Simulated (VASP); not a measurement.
# HoMoN2 (P4/mmm) in VASP: notebook

HoMoN2 is run at these levels: PBE; tasks: single point.

Program: VASP 6.6.1. These are calculated values, not measurements. Logs are shortened: lines on timing, memory, paths and dates and some standing lists are left out, and cuts for length are marked.

## (1) The cell of the first run

Symmetry: P4/mmm, No. 123, tetragonal system. Conventional cell: a = 3.989 Å, b = 3.989 Å, c = 3.213 Å, α = 90.00°, β = 90.00°, γ = 90.00°. Within 3.4 Å of Ho (site symmetry 4/mmm) lie 8 N at 2.56 Å and 2 Ho at 3.21 Å and 8 Mo at 3.25 Å. Within 2.6 Å of Mo (site symmetry 4/mmm) lie 4 N at 1.99 Å. N (site symmetry mmm) has 2 Mo at 1.99 Å and 4 Ho at 2.56 Å within 2.6 Å.

The cell was built from a structure type or drawn by symmetry, and may not be a known phase.

## (2) Single point, PBE

Contents of INCAR:

```
  PREC = Accurate
  ENCUT = 600
  EDIFF = 1E-6
  ISMEAR = 0
  SIGMA = 0.1
  LREAL = False
  LASPH = True
  NELM = 200
  ALGO = Normal
  ISIF = 2
  LWAVE = False
  LCHARG = False
  GGA = PE
  NBANDS = 24
  GGA_COMPAT = False
  LMAXMIX = 6
```

Contents of KPOINTS:

```
Automatic mesh
0
Gamma
  10 10 12
```

Contents of POSCAR:

```
HoMoN2
1.0
    3.9891296997      0.0000000000      0.0000000000
    0.0000000000      3.9891296997      0.0000000000
    0.0000000000      0.0000000000      3.2131295349
Ho Mo N
1 1 2
Direct
    0.5000000000      0.5000000000      0.0000000000
    0.0000000000      0.0000000000      0.5000000000
    0.5000000000      0.0000000000      0.5000000000
    0.0000000000      0.5000000000      0.5000000000
```

Potentials or basis: VASP PAW PBE potentials, release 64 (Ho_3, Mo_sv, N), 4f in core.

Launch:

```console
cat potpaw_PBE.64/Ho_3/POTCAR potpaw_PBE.64/Mo_sv/POTCAR potpaw_PBE.64/N/POTCAR > POTCAR
mpirun -np 1 vasp_std > vasp.out
```

OUTCAR:

```text
PREC = Accurate
   ENCUT = 600
   EDIFF = 1E-6
   ISMEAR = 0
   LREAL = False
   LASPH = True
   NELM = 200
   ISIF = 2
   GGA = PE

 ion  position               nearest neighbor table
   1  0.500  0.500  0.000-   3 2.56   4 2.56   3 2.56   4 2.56   3 2.56   3 2.56   4 2.56   4 2.56
                             2 3.25   2 3.25   2 3.25   2 3.25   2 3.25   2 3.25   2 3.25   2 3.25
   2  0.000  0.000  0.500-   3 1.99   4 1.99   4 1.99   3 1.99   1 3.25   1 3.25   1 3.25   1 3.25
                             1 3.25   1 3.25   1 3.25   1 3.25
   3  0.500  0.000  0.500-   2 1.99   2 1.99   1 2.56   1 2.56   1 2.56   1 2.56
   4  0.000  0.500  0.500-   2 1.99   2 1.99   1 2.56   1 2.56   1 2.56   1 2.56

  LATTYP: Found a simple tetragonal cell.
 ALAT       =     3.9891296997
 C/A-ratio  =     0.8054713125

  Lattice vectors:

 A1 = (   3.9891296997,   0.0000000000,   0.0000000000)
 A2 = (   0.0000000000,   3.9891296997,   0.0000000000)
 A3 = (   0.0000000000,   0.0000000000,   3.2131295349)

Analysis of symmetry for initial positions (statically):
=====================================================================
 Subroutine PRICEL returns:
 Original cell was already a primitive cell.

 Routine SETGRP: Setting up the symmetry group for a
 simple tetragonal supercell.

 Subroutine GETGRP returns: Found 16 space group operations
 (whereof 16 operations were pure point group operations)
 out of a pool of 16 trial point group operations.

The static configuration has the point symmetry D_4h.

Analysis of symmetry for dynamics (positions and initial velocities):
=====================================================================
 Subroutine PRICEL returns:
 Original cell was already a primitive cell.

 Routine SETGRP: Setting up the symmetry group for a
 simple tetragonal supercell.

 Subroutine GETGRP returns: Found 16 space group operations
 (whereof 16 operations were pure point group operations)
 out of a pool of 16 trial point group operations.

The dynamic configuration has the point symmetry D_4h.

 Subroutine INISYM returns: Found 16 space group operations
 (whereof 16 operations are pure point group operations),
 and found     1 'primitive' translations

[... 82 lines left out ...]
   total plane-waves  NPLWV =  28672
   dimension x,y,z NGX =    32 NGY =   32 NGZ =   28
   dimension x,y,z NGXF=    64 NGYF=   64 NGZF=   56
   ions per type =               1   1   2
   NGX,Y,Z   is equivalent  to a cutoff of  13.34, 13.34, 14.49 a.u.
   NGXF,Y,Z  is equivalent  to a cutoff of  26.67, 26.67, 28.97 a.u.
 SYSTEM =  unknown system
   PREC   = accura    normal or accurate (medium, high low for compatibility)
   ISTART =      0    job   : 0-new  1-cont  2-samecut
   ICHARG =      2    charge: 1-file 2-atom 10-const
   ISPIN  =      1    spin polarized calculation?
   LNONCOLLINEAR =      F non collinear calculations
   LSORBIT =      F    spin-orbit coupling
   LASPH  =      T    aspherical Exc in radial PAW
   ENCUT  =  600.0 eV  44.10 Ry    6.64 a.u.   7.97  7.97  6.42*2*pi/ulx,y,z
   NELM   =    200;   NELMIN=  2; NELMDL= -5     # of ELM steps
   EDIFF  = 0.1E-05   stopping-criterion for ELM
   LREAL  =      F    real-space projection
[... 7 lines left out ...]
   TEBEG  =    0.0;   TEEND  =   0.0 temperature during run
   PSTRESS=    0.0 pullay stress
   NELECT =      33.0000    total number of electrons
   NUPDOWN=      -1.0000    fix difference up-down
   EMIN   =  10.00;   EMAX   =-10.00  energy-range for DOS
   EFERMI =   0.00;   METHOD = LEGACY
   ISMEAR =     0;   SIGMA  =   0.10  broadening in eV -4-tet -1-fermi 0-gaus
   EFERMI_NEDOS =   21; number of points for ismear=-14 and -15
   IALGO  =     38    algorithm
   IMIX   =      4    mixing-type and parameters
     AMIX     =   0.40;   BMIX     =  1.00
     AMIX_MAG =   1.60;   BMIX_MAG =  1.00
  volume/ion in A,a.u.               =      12.78        86.26
  Fermi-wavevector in a.u.,A,eV,Ry     =   1.414766  2.673520 27.232917  2.001563
  Thomas-Fermi vector in A             =   2.536274
   LORBIT       =      0    0 simple, 1 ext, 2 COOP (PROOUT), +10 PAW based schemes
   GGA     = PE    functional components
   LHFCALC =     F    Hartree Fock is set to
   AEXX    =    0.0000 exact exchange contribution
   IVDW    =     0    specifies the selected vdW correction
   LEPSILON=     F    determine dielectric tensor
   LRPA    =     F    only Hartree local field effects (RPA)
 non-spin polarized calculation
 Gauss-broadening in eV      SIGMA  =   0.10
  energy-cutoff  :      600.00
  volume of cell :       51.13
 maximum number of plane-waves:      1732
 NGX is ok and might be reduce to    32
   NGX = 15   NGY = 15   NGZ = 13

 number of electron      33.0000005 magnetization

 Free energy of the ion-electron system (eV)
  ---------------------------------------------------
  ext. energy  EPLUGINS =         0.00000000
  ---------------------------------------------------
  free energy    TOTEN  =       -36.35251502 eV

  energy without entropy =      -36.34677622  energy(sigma->0) =      -36.34964562

 E-fermi :   7.8506     XC(G=0): -12.2512

 val. band max:        7.8373418825   @ k =   0.2000   0.1000   0.1667
 cond. band min:       7.8511424573   @ k =   0.2000   0.0000   0.1667
 fundamental gap:      0.0138005748
 Fermi energy:         7.8505582934

 k-point     1 :       0.0000    0.0000    0.0000
  band No.  band energies     occupation
      1     -53.7094      2.00000
      2     -28.0025      2.00000
      3     -28.0025      2.00000
      4     -27.4972      2.00000
      5     -16.0636      2.00000
      6     -16.0636      2.00000
[... 637 lines left out ...]
     23      12.9017      0.00000
     24      12.9823      0.00000

 [... further k-points ...]
[... 5 lines left out ...]
  --------------------------------------------------------------------------------------
  -------------------------------------------------------------------------------------
  Total        0.0944179      0.0944179      0.0467640      0.0000000      0.0000000      0.0000000
  in kB        2.9585594      2.9585594      1.4653390      0.0000000      0.0000000      0.0000000
  external PRESSURE =       2.4608192 kB  Pullay stress =       0.0000000 kB

 VOLUME and BASIS-vectors are now :
 -----------------------------------------------------------------------------
  energy-cutoff  :      600.00
  volume of cell :       51.13
      direct lattice vectors                 reciprocal lattice vectors
     3.989129700  0.000000000  0.000000000     0.250681245  0.000000000  0.000000000
     0.000000000  3.989129700  0.000000000     0.000000000  0.250681245  0.000000000
     0.000000000  0.000000000  3.213129535     0.000000000  0.000000000  0.311223058

 POSITION                                       TOTAL-FORCE (eV/Angst)
 -----------------------------------------------------------------------------------
      1.99456      1.99456      0.00000         0.000000      0.000000      0.000000
      0.00000      0.00000      1.60656         0.000000      0.000000      0.000000
      1.99456      0.00000      1.60656         0.000000      0.000000      0.000000
      0.00000      1.99456      1.60656         0.000000      0.000000      0.000000
 -----------------------------------------------------------------------------------
    total drift:                                0.000000     -0.000000     -0.000000

  FREE ENERGIE OF THE ION-ELECTRON SYSTEM (eV)
  ---------------------------------------------------
  free  energy   TOTEN  =       -36.3525150226 eV

  energy  without entropy=      -36.3467762181  energy(sigma->0) =      -36.34964562
```

stdout:

```text
POSCAR found type information on POSCAR HoMoN
 POSCAR found :  3 types and       4 ions
 scaLAPACK will be used
 LDA part: xc-table for (Slater+PW92), standard interpolation
 POSCAR, INCAR and KPOINTS ok, starting setup
 FFT: planning ... GRIDC
 FFT: planning ... GRID_SOFT
 FFT: planning ... GRID
 WAVECAR not read
 entering main loop
```

Wall time 65 s (1 thread of Intel Xeon 6975P-C (Granite Rapids), shared host); peak memory 0.36 GiB.

Results:

| Quantity | Value |
| --- | --- |
| Free energy | -36.3525 eV |
| Pressure | 0.2 GPa |
| Band gap on the k mesh | zero (an odd number of electrons rules out a gap without spin polarisation) |

Stress tensor (GPa, compression positive):
```
0.30 0.00 0.00
0.00 0.30 0.00
0.00 0.00 0.15
```

Caveat: spin-orbit coupling is left out, which moves the levels of the heavy elements; the 4f electrons are frozen in the core, so they carry no moment and show no levels; the run has no spin polarisation.

## (3) Single point, PBE

Contents of INCAR:

```
  PREC = Accurate
  ENCUT = 600
  EDIFF = 1E-6
  ISMEAR = 0
  SIGMA = 0.1
  LREAL = F
  LASPH = T
  NELM = 200
  ALGO = Normal
  ISIF = 2
  LWAVE = F
  LCHARG = F
  GGA = PE
  NBANDS = 24
  GGA_COMPAT = F
  LMAXMIX = 6
```

KPOINTS is that of step 2.

Contents of POSCAR:

```
HoMoN2
1.0
    3.9889784448      0.0000000000      0.0000000000
    0.0000000000      3.9889784448      0.0000000000
    0.0000000000      0.0000000000      3.2130471358
Ho Mo N
1 1 2
Direct
    0.5000000000      0.5000000000      0.0000000000
    0.0000000000      0.0000000000      0.5000000000
    0.5000000000      0.0000000000      0.5000000000
    0.0000000000      0.5000000000      0.5000000000
```

Potentials or basis: VASP PAW PBE potentials, release 64 (Ho_3, Mo_sv, N), 4f in core.

Launch:

```console
cat potpaw_PBE.64/Ho_3/POTCAR potpaw_PBE.64/Mo_sv/POTCAR potpaw_PBE.64/N/POTCAR > POTCAR
mpirun -np 1 vasp_std > vasp.out
```

Wall time 63 s (1 thread of Intel Xeon 6975P-C (Granite Rapids), shared host); peak memory 0.35 GiB.

The run converged. Its results:

```yaml
Free_energy: -36.3525 eV
Pressure: 0.3 GPa
Band_gap_on_the_k_mesh: zero (an odd number of electrons rules out a gap without spin polarisation)
```

Stress tensor (GPa, compression positive):
```
0.33 0.00 0.00
0.00 0.33 0.00
0.00 0.00 0.16
```

Levels at points of the mesh, in eV from the Fermi level:
| k point | band 14 | band 15 | band 16 | band 17 | band 18 | band 19 |
| --- | --- | --- | --- | --- | --- | --- |
| (0.00, 0.00, 0.00) | -2.00 | -1.63 | -1.46 | -1.46 | -0.27 | -0.27 |
| (0.50, 0.00, 0.00) | -3.00 | -2.91 | -2.85 | 0.02 | 1.17 | 2.25 |
| (0.50, 0.50, 0.00) | -4.24 | -3.15 | -1.87 | 1.08 | 2.80 | 2.80 |
| (0.00, 0.00, 0.50) | -1.67 | -1.67 | -1.42 | -1.42 | -1.12 | 2.29 |
| (0.50, 0.00, 0.50) | -2.82 | -2.44 | -2.15 | 1.54 | 2.02 | 2.12 |
| (0.50, 0.50, 0.50) | -5.28 | -0.97 | -0.37 | 2.23 | 2.23 | 3.32 |

Caveat: spin-orbit coupling is left out, which moves the levels of the heavy elements; the 4f electrons are frozen in the core, so they carry no moment and show no levels; the run has no spin polarisation. With open d or f shells a metallic result of PBE can be an artefact of self-interaction; +U or a hybrid may open a gap.

## (4) Single point, PBE (13.17 Å³/atom)

This run uses another cell than the first one, of 13.17 Å³/atom.

Contents of INCAR:

```
ALGO     = Normal         # electronic algorithm
EDIFF    = 1E-6           # SCF threshold, eV
ENCUT    = 600            # plane-wave cutoff, eV
GGA      = PE             # functional
GGA_COMPAT= False        
ISIF     = 2              # what is computed and relaxed
ISMEAR   = 0              # smearing method
LASPH    = True           # aspherical terms in the spheres
LCHARG   = False          # write CHGCAR
LMAXMIX  = 6              # l up to which the mixer works
LREAL    = False          # projectors in reciprocal space
LWAVE    = False          # write WAVECAR
NBANDS   = 24             # bands
NELM     = 200            # most SCF steps
PREC     = Accurate       # precision mode
SIGMA    = 0.1            # smearing width, eV
```

Contents of KPOINTS:

```
k-points
0
Gamma
  10 10 12
```

Contents of POSCAR:

```
HoMoN2
1.0
    4.0098706751      0.0000000000      0.0000000000
    0.0000000000      4.0098706751      0.0000000000
    0.0000000000      0.0000000000      3.2753750792
Ho Mo N
1 1 2
Direct
    0.5000000000      0.5000000000      0.0000000000
    0.0000000000      0.0000000000      0.5000000000
    0.5000000000      0.0000000000      0.5000000000
    0.0000000000      0.5000000000      0.5000000000
```

Launch:

```console
cat potpaw_PBE.64/Ho_3/POTCAR potpaw_PBE.64/Mo_sv/POTCAR potpaw_PBE.64/N/POTCAR > POTCAR
mpirun -np 1 vasp_std > vasp.out
```

Wall time 65 s (1 thread of Intel Xeon 6975P-C (Granite Rapids), shared host); peak memory 0.37 GiB.

Results (log left out):

```yaml
Free_energy: -36.3318 eV
Pressure: -4.8 GPa
Band_gap_on_the_k_mesh: zero (an odd number of electrons rules out a gap without spin polarisation)
```

Stress tensor (GPa, compression positive):
```
-4.72  0.00  0.00
 0.00 -4.72  0.00
 0.00  0.00 -4.89
```

Levels at points of the mesh, in eV from the Fermi level:
| k point | band 14 | band 15 | band 16 | band 17 | band 18 | band 19 |
| --- | --- | --- | --- | --- | --- | --- |
| (0.00, 0.00, 0.00) | -1.89 | -1.64 | -1.42 | -1.42 | -0.33 | -0.33 |
| (0.50, 0.00, 0.00) | -2.93 | -2.93 | -2.73 | -0.04 | 1.22 | 2.23 |
| (0.50, 0.50, 0.00) | -4.23 | -3.03 | -1.74 | 1.16 | 2.71 | 2.71 |
| (0.00, 0.00, 0.50) | -1.58 | -1.58 | -1.41 | -1.41 | -1.08 | 2.10 |
| (0.50, 0.00, 0.50) | -2.80 | -2.31 | -2.15 | 1.57 | 1.95 | 2.00 |
| (0.50, 0.50, 0.50) | -5.17 | -0.91 | -0.39 | 2.23 | 2.23 | 3.05 |

Caveat: the cell stands under tension; spin-orbit coupling is left out, which moves the levels of the heavy elements; the 4f electrons are frozen in the core, so they carry no moment and show no levels; the run has no spin polarisation. With open d or f shells a metallic result of PBE can be an artefact of self-interaction; +U or a hybrid may open a gap.

## (5) Single point, PBE (13.55 Å³/atom)

This run uses another cell than the first one, of 13.55 Å³/atom.

Contents of INCAR:

```
PREC     = Accurate       # precision mode
ENCUT    = 600            # plane-wave cutoff, eV
EDIFF    = 1E-6           # SCF threshold, eV
ISMEAR   = 0              # smearing method
SIGMA    = 0.1            # smearing width, eV
LREAL    = F              # projectors in reciprocal space
LASPH    = T              # aspherical terms in the spheres
NELM     = 200            # most SCF steps
ALGO     = Normal         # electronic algorithm
ISIF     = 2              # what is computed and relaxed
LWAVE    = F              # write WAVECAR
LCHARG   = F              # write CHGCAR
GGA      = PE             # functional
NBANDS   = 24             # bands
GGA_COMPAT= F            
LMAXMIX  = 6              # l up to which the mixer works
```

Contents of KPOINTS:

```
regular mesh
0
Gamma
  10 10 12
```

Contents of POSCAR:

```
HoMoN2
1.0
    4.0298709659      0.0000000000      0.0000000000
    0.0000000000      4.0298709659      0.0000000000
    0.0000000000      0.0000000000      3.3373990054
Ho Mo N
1 1 2
Direct
    0.5000000000      0.5000000000      0.0000000000
    0.0000000000      0.0000000000      0.5000000000
    0.5000000000      0.0000000000      0.5000000000
    0.0000000000      0.5000000000      0.5000000000
```

Launch:

```console
cat potpaw_PBE.64/Ho_3/POTCAR potpaw_PBE.64/Mo_sv/POTCAR potpaw_PBE.64/N/POTCAR > POTCAR
mpirun -np 1 vasp_std > vasp.out
```

Run time: 62 s. Hardware: 1 thread of Intel Xeon 6975P-C (Granite Rapids), shared host; peak memory 0.36 GiB.

Results (log left out):

| Quantity | Value |
| --- | --- |
| Free energy | -36.2666 eV |
| Pressure | -9.1 GPa |
| Band gap on the k mesh | zero (an odd number of electrons rules out a gap without spin polarisation) |

Stress tensor (GPa, compression positive):
```
-9.01  0.00  0.00
 0.00 -9.01  0.00
 0.00  0.00 -9.16
```

Levels at points of the mesh, in eV from the Fermi level:
| k point | band 14 | band 15 | band 16 | band 17 | band 18 | band 19 |
| --- | --- | --- | --- | --- | --- | --- |
| (0.00, 0.00, 0.00) | -1.78 | -1.64 | -1.38 | -1.38 | -0.37 | -0.37 |
| (0.50, 0.00, 0.00) | -2.93 | -2.86 | -2.62 | -0.08 | 1.25 | 2.21 |
| (0.50, 0.50, 0.00) | -4.21 | -2.92 | -1.61 | 1.23 | 2.63 | 2.63 |
| (0.00, 0.00, 0.50) | -1.49 | -1.49 | -1.38 | -1.38 | -1.04 | 1.92 |
| (0.50, 0.00, 0.50) | -2.77 | -2.20 | -2.14 | 1.59 | 1.80 | 1.99 |
| (0.50, 0.50, 0.50) | -5.06 | -0.84 | -0.40 | 2.23 | 2.23 | 2.81 |

Caveat: the cell stands under tension; spin-orbit coupling is left out, which moves the levels of the heavy elements; the 4f electrons are frozen in the core, so they carry no moment and show no levels; the run has no spin polarisation. With open d or f shells a metallic result of PBE can be an artefact of self-interaction; +U or a hybrid may open a gap.

(Continued in part 2 of 2.)
